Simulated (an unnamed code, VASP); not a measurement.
# Sb in VASP and in the unnamed code

Contents of INCAR:

```
ALGO     = Normal         # electronic algorithm
EDIFF    = 1E-7           # SCF threshold, eV
EDIFFG   = -0.01          # ionic threshold
ENCUT    = 500            # plane-wave cutoff, eV
GGA      = PE             # functional
GGA_COMPAT= F            
IBRION   = 2              # ionic algorithm
ISIF     = 3              # what is computed and relaxed
ISMEAR   = 0              # smearing method
LASPH    = T              # aspherical terms in the spheres
LCHARG   = F              # write CHGCAR
LREAL    = F              # projectors in reciprocal space
LWAVE    = F              # write WAVECAR
NELM     = 120            # most SCF steps
NELMIN   = 4            
NSW      = 100            # ionic steps
PREC     = Accurate       # precision mode
SIGMA    = 0.1            # smearing width, eV
```

Contents of KPOINTS:

```
k-points
0
Gamma
  12 12 10
```

The input POSCAR:

```
Sb
1.0
    4.3906777844      0.0000000000      0.0000000000
   -2.1953388922      3.8024385011      0.0000000000
    0.0000000000      0.0000000000      5.4005339348
Sb
3
Direct
    0.6666666667      0.3333333333      0.6666706677
    0.3333333333      0.6666666667      0.3333293323
    0.0000000000      0.0000000000      0.0000000000
```

Input for the unnamed code:

```yaml
crystal:
  lattice:
    - [4.3906777844, 0.0, 0.0]
    - [-2.1953388922, 3.8024385011, 0.0]
    - [0.0, 0.0, 5.4005339348]
  atoms:
    - { symbol: Sb, position: [0.6666666667, 0.3333333333, 0.6666706677] }
    - { symbol: Sb, position: [0.3333333333, 0.6666666667, 0.3333293323] }
    - { symbol: Sb, position: [0.0, 0.0, 0.0] }
basis:
  ecutwfc: 420
kpoints:
  mp_grid: { grid: [12, 12, 10] }
hamiltonian:
  xc: pbe
scf:
  occupations: { method: gaussian, width: 0.1 }
output:
  forces: true
  stress: true
  eigenvalues: true
relax:
  adjacent_minimum: "off"
  f_tol: 0.01
  max_steps: 80
  cell: { stress_tol: 0.05 }
```

Alike in both runs: task relaxation of cell and atoms; functional PBE; k mesh 12 × 12 × 10; occupations gaussian, width 0.1 eV; no spin polarisation.

```csv
,VASP,unnamed code
version,VASP 6.6.1,unnamed code
potentials or method,"VASP PAW PBE potentials, release 64 (Sb)","scalar-relativistic, plane waves, PAW"
plane-wave cutoff (eV),500,420
valence electrons in the cell,15,45
```

The unnamed code gave:

- gap on the k mesh at the Fermi level, each at its own relaxed structure (eV): none
- relaxed volume (Å³/atom): 30.01
- relaxed length of the cell vector where the two differ most in proportion (Å): 4.390

Task: What did VASP give for the same quantities?

Result: gap on the k mesh at the Fermi level, each at its own relaxed structure (eV): none; relaxed volume (Å³/atom): 29.99; relaxed length of the cell vector where the two differ most in proportion (Å): 4.388.

A gap of «none» marks a metal or a gap that the smearing closes. VASP's potentials hold 15 valence electrons a cell and the unnamed code's 45, so a difference there can come from the potentials and not from the codes. The unnamed code's warnings: structure snapped to symmetry.

Spin-orbit coupling is off throughout.

Time and hardware:

|  | VASP | unnamed code |
| --- | --- | --- |
| wall time | not given | 127 s |
| run on | 1 core | 1 thread |
| processor | virtual AMD Turin | Intel Xeon at 2.5 GHz (Skylake/Cascade Lake) |
| launch command | `mpirun -np 1 vasp_std > vasp.out` | `dft run input.yaml --threads 1 --pin off --max-ram 2560MiB --backend cpu --events-out ev --progress --plain --runs-dir out` |

Each time is that of a single run on a host shared with other jobs, which can slow it. The unnamed code's time covers its whole relaxation, of 3 steps. The unnamed code was a development build. These times show the scale of the cost.
